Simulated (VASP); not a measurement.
# HfBr (Pm-3m) in VASP: relaxation of cell and atoms with PBE

Aim: the relaxation of cell and atoms of HfBr with PBE.

Program: VASP 6.6.1. These are calculated values, not measurements. Logs are shortened: lines on timing, memory, paths and dates and some standing lists are left out, and cuts for length are marked.

### Step 1. The cell of the first run

Symmetry: Pm-3m, No. 221, cubic system. The conventional cell has a = 3.457 Å, b = 3.457 Å, c = 3.457 Å, α = 90.00°, β = 90.00°, γ = 90.00°. Hf (site symmetry m-3m) has 8 Br at 2.99 Å and 6 Hf at 3.46 Å within 3.9 Å. Within 3.9 Å of Br (site symmetry m-3m) lie 8 Hf at 2.99 Å and 6 Br at 3.46 Å.

The cell was generated, and may not be a known phase.

### Step 2. Relaxation of cell and atoms, PBE

The input, INCAR:

```
PREC     = Accurate       # precision mode
ENCUT    = 600            # plane-wave cutoff, eV
EDIFF    = 1E-6           # SCF threshold, eV
ISMEAR   = 0              # smearing method
SIGMA    = 0.1            # smearing width, eV
LREAL    = F              # projectors in reciprocal space
LASPH    = T              # aspherical terms in the spheres
NELM     = 60             # most SCF steps
ALGO     = Normal         # electronic algorithm
ISIF     = 3              # what is computed and relaxed
LWAVE    = F              # write WAVECAR
LCHARG   = F              # write CHGCAR
GGA      = PE             # functional
IBRION   = 2              # ionic algorithm
NSW      = 100            # ionic steps
EDIFFG   = -0.01          # ionic threshold
```

The input, KPOINTS:

```
regular mesh
0
Gamma
  16 16 16
```

The input, POSCAR:

```
HfBr
1.0
    3.4573501056      0.0000000000      0.0000000000
    0.0000000000      3.4573501056      0.0000000000
    0.0000000000      0.0000000000      3.4573501056
Hf Br
1 1
Direct
    0.5000000000      0.5000000000      0.5000000000
    0.0000000000      0.0000000000      0.0000000000
```

Potentials or basis: VASP PAW PBE potentials, release 64 (Hf_pv, Br).

The run is started by

```bash
cat potpaw_PBE.64/Hf_pv/POTCAR potpaw_PBE.64/Br/POTCAR > POTCAR
mpirun -np 1 vasp_std > vasp.out
```

OUTCAR:

```text
PREC = Accurate
   ENCUT = 600
   EDIFF = 1E-6
   ISMEAR = 0
   LREAL = F
   LASPH = T
   NELM = 60
   ISIF = 3
   GGA = PE
   IBRION = 2
   NSW = 100
   EDIFFG = -0.01

 ion  position               nearest neighbor table
   1  0.500  0.500  0.500-   2 2.99   2 2.99   2 2.99   2 2.99   2 2.99   2 2.99   2 2.99   2 2.99

   2  0.000  0.000  0.000-   1 2.99   1 2.99   1 2.99   1 2.99   1 2.99   1 2.99   1 2.99   1 2.99

  LATTYP: Found a simple cubic cell.
 ALAT       =     3.4573501056

  Lattice vectors:

 A1 = (   3.4573501056,   0.0000000000,   0.0000000000)
 A2 = (   0.0000000000,   3.4573501056,   0.0000000000)
 A3 = (   0.0000000000,   0.0000000000,   3.4573501056)

Analysis of symmetry for initial positions (statically):
=====================================================================
 Subroutine PRICEL returns:
 Original cell was already a primitive cell.

 Routine SETGRP: Setting up the symmetry group for a
 simple cubic supercell.

 Subroutine GETGRP returns: Found 48 space group operations
 (whereof 48 operations were pure point group operations)
 out of a pool of 48 trial point group operations.

The static configuration has the point symmetry O_h .

Analysis of symmetry for dynamics (positions and initial velocities):
=====================================================================
 Subroutine PRICEL returns:
 Original cell was already a primitive cell.

 Routine SETGRP: Setting up the symmetry group for a
 simple cubic supercell.

 Subroutine GETGRP returns: Found 48 space group operations
 (whereof 48 operations were pure point group operations)
 out of a pool of 48 trial point group operations.

The dynamic configuration has the point symmetry O_h .

 Subroutine INISYM returns: Found 48 space group operations
 (whereof 48 operations are pure point group operations),
 and found     1 'primitive' translations

----------------------------------------------------------------------------------------

                                     Primitive cell

  volume of cell :      41.3266

  direct lattice vectors                    reciprocal lattice vectors
     3.457350106  0.000000000  0.000000000     0.289238859  0.000000000  0.000000000
     0.000000000  3.457350106  0.000000000     0.000000000  0.289238859  0.000000000
     0.000000000  0.000000000  3.457350106     0.000000000  0.000000000  0.289238859

  length of vectors
     3.457350106  3.457350106  3.457350106     0.289238859  0.289238859  0.289238859

  position of ions in fractional coordinates (direct lattice)
     0.500000000  0.500000000  0.500000000
     0.000000000  0.000000000  0.000000000

  ion indices of the primitive-cell ions
   primitive index   ion index
                 1           1
                 2           2

----------------------------------------------------------------------------------------

 KPOINTS: regular mesh

Automatic generation of k-mesh.
 Grid dimensions read from file:
 generate k-points for:   16   16   16

 Generating k-lattice:

  Cartesian coordinates                     Fractional coordinates (reciprocal lattice)
     0.018077429  0.000000000  0.000000000     0.062500000  0.000000000  0.000000000
     0.000000000  0.018077429  0.000000000     0.000000000  0.062500000  0.000000000
     0.000000000  0.000000000  0.018077429     0.000000000  0.000000000  0.062500000

  Length of vectors
     0.018077429  0.018077429  0.018077429

  Shift w.r.t. Gamma in fractional coordinates (k-lattice)
     0.000000000  0.000000000  0.000000000

 Subroutine IBZKPT returns following result:
 ===========================================

 Found    165 irreducible k-points:

 Following reciprocal coordinates:
            Coordinates               Weight
  0.000000  0.000000  0.000000      1.000000
  0.062500  0.000000  0.000000      6.000000
  0.125000  0.000000  0.000000      6.000000
  0.187500  0.000000  0.000000      6.000000
  0.250000  0.000000  0.000000      6.000000
  0.312500  0.000000  0.000000      6.000000
[... 16 lines left out ...]
  0.437500  0.125000  0.000000     24.000000
  0.500000  0.125000  0.000000     12.000000
 [... further k-points ...]
   k-points           NKPTS =    165   k-points in BZ     NKDIM =    165   number of bands    NBANDS=     12
   number of dos      NEDOS =    301   number of ions     NIONS =      2
   total plane-waves  NPLWV =  21952
   dimension x,y,z NGX =    28 NGY =   28 NGZ =   28
   dimension x,y,z NGXF=    56 NGYF=   56 NGZF=   56
   ions per type =               1   1
   NGX,Y,Z   is equivalent  to a cutoff of  13.46, 13.46, 13.46 a.u.
   NGXF,Y,Z  is equivalent  to a cutoff of  26.93, 26.93, 26.93 a.u.
 SYSTEM =  unknown system
   PREC   = accura    normal or accurate (medium, high low for compatibility)
   ISTART =      0    job   : 0-new  1-cont  2-samecut
   ICHARG =      2    charge: 1-file 2-atom 10-const
   ISPIN  =      1    spin polarized calculation?
   LNONCOLLINEAR =      F non collinear calculations
   LSORBIT =      F    spin-orbit coupling
   LASPH  =      T    aspherical Exc in radial PAW
   ENCUT  =  600.0 eV  44.10 Ry    6.64 a.u.   6.91  6.91  6.91*2*pi/ulx,y,z
   NELM   =     60;   NELMIN=  2; NELMDL= -5     # of ELM steps
   EDIFF  = 0.1E-05   stopping-criterion for ELM
   LREAL  =      F    real-space projection
   EDIFFG = -.1E-01   stopping-criterion for IOM
   NSW    =    100    number of steps for IOM
   IBRION =      2    ionic relax: 0-MD 1-quasi-New 2-CG
   NFREE  =      1    steps in history (QN), initial steepest desc. (CG)
   ISIF   =      3    stress and relaxation
   ISYM   =      2    0-nonsym 1-usesym 2-fastsym
   POTIM  = 0.5000    time-step for ionic-motion
   TEBEG  =    0.0;   TEEND  =   0.0 temperature during run
   PSTRESS=    0.0 pullay stress
   NELECT =      17.0000    total number of electrons
   NUPDOWN=      -1.0000    fix difference up-down
   EMIN   =  10.00;   EMAX   =-10.00  energy-range for DOS
   EFERMI =   0.00;   METHOD = LEGACY
   ISMEAR =     0;   SIGMA  =   0.10  broadening in eV -4-tet -1-fermi 0-gaus
   EFERMI_NEDOS =   21; number of points for ismear=-14 and -15
   IALGO  =     38    algorithm
   IMIX   =      4    mixing-type and parameters
     AMIX     =   0.40;   BMIX     =  1.00
     AMIX_MAG =   1.60;   BMIX_MAG =  1.00
  volume/ion in A,a.u.               =      20.66       139.44
  Fermi-wavevector in a.u.,A,eV,Ry     =   1.217534  2.300806 20.169129  1.482389
  Thomas-Fermi vector in A             =   2.352851
   LORBIT       =      0    0 simple, 1 ext, 2 COOP (PROOUT), +10 PAW based schemes
   GGA     = PE    functional components
   LHFCALC =     F    Hartree Fock is set to
   AEXX    =    0.0000 exact exchange contribution
   IVDW    =     0    specifies the selected vdW correction
   LEPSILON=     F    determine dielectric tensor
   LRPA    =     F    only Hartree local field effects (RPA)
 conjugate gradient relaxation of ions
 non-spin polarized calculation
 Gauss-broadening in eV      SIGMA  =   0.10
  energy-cutoff  :      600.00
  volume of cell :       41.33
 maximum number of plane-waves:      1406
 NGX is ok and might be reduce to    28

--------------------------------------- Ionic step        1  -------------------------------------------

 number of electron      16.9999997 magnetization

 Free energy of the ion-electron system (eV)
  ---------------------------------------------------
  ext. energy  EPLUGINS =         0.00000000
  ---------------------------------------------------
  free energy    TOTEN  =       -11.11307869 eV

  energy without entropy =      -11.09880996  energy(sigma->0) =      -11.10594432

------------------------ aborting loop because EDIFF is reached ----------------------------------------

  FORCE on cell =-STRESS in cart. coord.  units (eV):
  Direction    XX          YY          ZZ          XY          YZ          ZX
  --------------------------------------------------------------------------------------
  -------------------------------------------------------------------------------------
  Total       -0.1568684     -0.1568684     -0.1568684     -0.0000000     -0.0000000      0.0000000
  in kB       -6.0815719     -6.0815719     -6.0815719     -0.0000000     -0.0000000      0.0000000
  external PRESSURE =      -6.0815719 kB  Pullay stress =       0.0000000 kB
[... 57 lines left out ...]
  energy  without entropy=      -11.0995130154  energy(sigma->0) =      -11.10661986

--------------------------------------- Ionic step        3  -------------------------------------------

 number of electron      17.0000000 magnetization

 Free energy of the ion-electron system (eV)
  ---------------------------------------------------
  ext. energy  EPLUGINS =         0.00000000
  ---------------------------------------------------
  free energy    TOTEN  =       -11.11378695 eV

  energy without entropy =      -11.09957686  energy(sigma->0) =      -11.10668191

 E-fermi :   7.5159     XC(G=0): -11.1504

 val. band max:        7.4979463909   @ k =   0.5000   0.4375   0.3750
 cond. band min:       7.5164314452   @ k =   0.2500   0.1875   0.0625
 fundamental gap:      0.0184850543
 Fermi energy:         7.5159367704

 k-point     1 :       0.0000    0.0000    0.0000
  band No.  band energies     occupation
      1     -24.3631      2.00000
      2     -24.3631      2.00000
      3     -24.3631      2.00000
      4     -11.6951      2.00000
      5       2.1582      2.00000
      6       2.1582      2.00000
      7       2.1582      2.00000
      8       4.8266      2.00000
      9       4.8266      2.00000
     10       5.1906      2.00000
     11       9.5126      0.00000
     12       9.5127      0.00000
[... 331 lines left out ...]
 k-point    24 :       0.5000    0.1250    0.0000
  band No.  band energies     occupation
      1     -24.5678      2.00000
      2     -24.3723      2.00000
      3     -24.3413      2.00000
      4     -10.9040      2.00000
      5      -1.9128      2.00000
      6       1.4281      2.00000
      7       1.9619      2.00000
      8       5.9975      2.00000
      9       8.7941      0.00000
     10       9.2812      0.00000
     11       9.4232      0.00000
     12      10.0240      0.00000

 [... further k-points ...]
[... 5 lines left out ...]
  --------------------------------------------------------------------------------------
  -------------------------------------------------------------------------------------
  Total        0.0023979      0.0023979      0.0023979      0.0000000      0.0000000     -0.0000000
  in kB        0.0937923      0.0937923      0.0937923      0.0000000      0.0000000     -0.0000000
  external PRESSURE =       0.0937923 kB  Pullay stress =       0.0000000 kB
[... 17 lines left out ...]
  FREE ENERGIE OF THE ION-ELECTRON SYSTEM (eV)
  ---------------------------------------------------
  free  energy   TOTEN  =       -11.1137869518 eV

  energy  without entropy=      -11.0995768627  energy(sigma->0) =      -11.10668191

 reached required accuracy - stopping structural energy minimisation
```

It took 69 s on 1 thread of Intel Xeon Platinum 8488C (Sapphire Rapids), shared host; peak memory 0.25 GiB.

Results:

* Free energy: -11.1138 eV
* Relaxed volume: 20.48 Å³/atom
* Relaxed cell: a = 3.447 Å, b = 3.447 Å, c = 3.447 Å, α = 90.00°, β = 90.00°, γ = 90.00°
* Space group after relaxing (to 0.1 Å): Pm-3m (No. 221)
* Energy gained by relaxing: 0.4 meV/atom
* Ionic steps: 3
* Pressure after relaxing: 0.0 GPa
* Band gap on the k mesh: zero (an odd number of electrons rules out a gap without spin polarisation)

Step by step:
| step | energy change (eV) | largest force (eV/Å) | pressure (GPa) | volume (Å³) |
| --- | --- | --- | --- | --- |
| 1 | 0.0000 | 0.0000 | -0.61 | 41.33 |
| 2 | -0.0006 | 0.0000 | 0.19 | 40.86 |
| 3 | -0.0007 | 0.0000 | 0.01 | 40.96 |

Final structure:
```
Hf Br
1.0
     3.44715    0.00000    0.00000
     0.00000    3.44715    0.00000
     0.00000    0.00000    3.44715
Hf Br
1 1
Direct
  0.50000 0.50000 0.50000
  0.00000 0.00000 0.00000
```

Levels at points of the mesh, in eV from the Fermi level:
| k point | band 4 | band 5 | band 6 | band 7 | band 8 | band 9 | band 10 | band 11 | band 12 |
| --- | --- | --- | --- | --- | --- | --- | --- | --- | --- |
| (0.00, 0.00, 0.00) | -19.21 | -5.36 | -5.36 | -5.36 | -2.69 | -2.69 | -2.33 | 2.00 | 2.00 |
| (0.50, 0.00, 0.00) | -18.45 | -9.63 | -5.67 | -5.67 | -1.59 | 1.97 | 2.10 | 2.49 | 2.97 |
| (0.50, 0.50, 0.00) | -18.23 | -7.88 | -7.88 | -4.64 | -3.28 | -0.41 | 0.08 | 0.08 | 3.86 |
| (0.50, 0.50, 0.50) | -17.70 | -8.33 | -8.33 | -8.33 | 1.40 | 1.40 | 1.40 | 3.67 | 3.67 |

Caveat: spin-orbit coupling is left out, which moves the levels of the heavy elements; an odd number of electrons without spin polarisation forces a metal; a magnetic or distorted state may lie lower.
